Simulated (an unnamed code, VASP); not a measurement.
One calculation of SiHC, two programs

INCAR

```
  PREC = Accurate
  ENCUT = 520
  EDIFF = 1E-6
  ISMEAR = 0
  SIGMA = 0.2
  LREAL = False
  LASPH = True
  NELM = 60
  ALGO = Normal
  ISIF = 2
  LWAVE = False
  LCHARG = False
  GGA = PE
  NBANDS = 18
```

File KPOINTS:

```
regular mesh
0
Gamma
  8 6 4
```

POSCAR

```
SiHC
1.0
    0.0000000000      0.0000000000     -2.8640666435
    1.6314679502     -2.8257853806      0.0000000000
   -4.8944038504     -2.8257853806      0.0000000000
Si H C
2 2 2
Direct
    0.5000000000      0.5000000000      0.8333333333
    0.5000000000      1.0000000000      0.3333333333
    0.0000000000      1.0000000000      0.6666666667
    0.0000000000      0.5000000000      0.1666666667
    0.5000000000      1.0000000000      0.6666666667
    0.5000000000      0.5000000000      0.1666666667
```

Input for the unnamed code:

```yaml
crystal:
  lattice:
    - [0.0, 0.0, -2.8640666435]
    - [1.6314679502, -2.8257853806, 0.0]
    - [-4.8944038504, -2.8257853806, 0.0]
  atoms:
    - { symbol: Si, position: [0.5, 0.5, 0.8333333333] }
    - { symbol: Si, position: [0.5, 1.0, 0.3333333333] }
    - { symbol: H, position: [0.0, 1.0, 0.6666666667] }
    - { symbol: H, position: [0.0, 0.5, 0.1666666667] }
    - { symbol: C, position: [0.5, 1.0, 0.6666666667] }
    - { symbol: C, position: [0.5, 0.5, 0.1666666667] }
basis:
  ecutwfc: 420
kpoints:
  mp_grid: { grid: [8, 6, 4] }
hamiltonian:
  xc: pbe
scf:
  occupations: { method: gaussian, width: 0.2 }
  lower_state_search: "off"
output:
  forces: true
  stress: true
  eigenvalues: true
```

Alike in both runs: task single point; functional PBE; k mesh 8 × 6 × 4; occupations gaussian, width 0.2 eV; no spin polarisation.

|  | VASP | unnamed code |
| --- | --- | --- |
| version | VASP 6.6.1 | unnamed code |
| potentials or method | VASP PAW PBE potentials, release 64 (Si, H, C) | scalar-relativistic, plane waves, PAW |
| plane-wave cutoff (eV) | 520 | 420 |
| valence electrons in the cell | 18 | 18 |

The unnamed code gave:

```
gap on the k mesh at the Fermi level (eV)                     : none
pressure (GPa)                                                : -0.2
traceless stress, the component that is largest in VASP (GPa) : -1.40
rms of the force components (eV/Å)                            : 0.022
```

Task: Estimate VASP's values.

Result: gap on the k mesh at the Fermi level (eV): none; pressure (GPa): -0.3; traceless stress, the component that is largest in VASP (GPa): -1.44; rms of the force components (eV/Å): 0.022.

Atom by atom the forces differ by 0.000 eV/Å (rms over components). A gap of «none» marks a metal or a gap that the smearing closes.

Time and hardware:

|  | unnamed code | VASP |
| --- | --- | --- |
| wall time | 4 s | not given |
| run on | 1 thread | 1 core |
| processor | Intel Xeon at 2.7 GHz | AMD EPYC 9R45 (Zen 5) |
| launch command | `dft run input.yaml --threads 1 --pin off --max-ram 2560MiB --backend cpu --events-out ev --progress --plain --runs-dir out` | `mpirun -np 1 vasp_std > vasp.out` |

Each run was timed once on a shared host, so it is rough. A time includes anything else that the run computed. The unnamed code was a development build. These times show the scale of the cost.
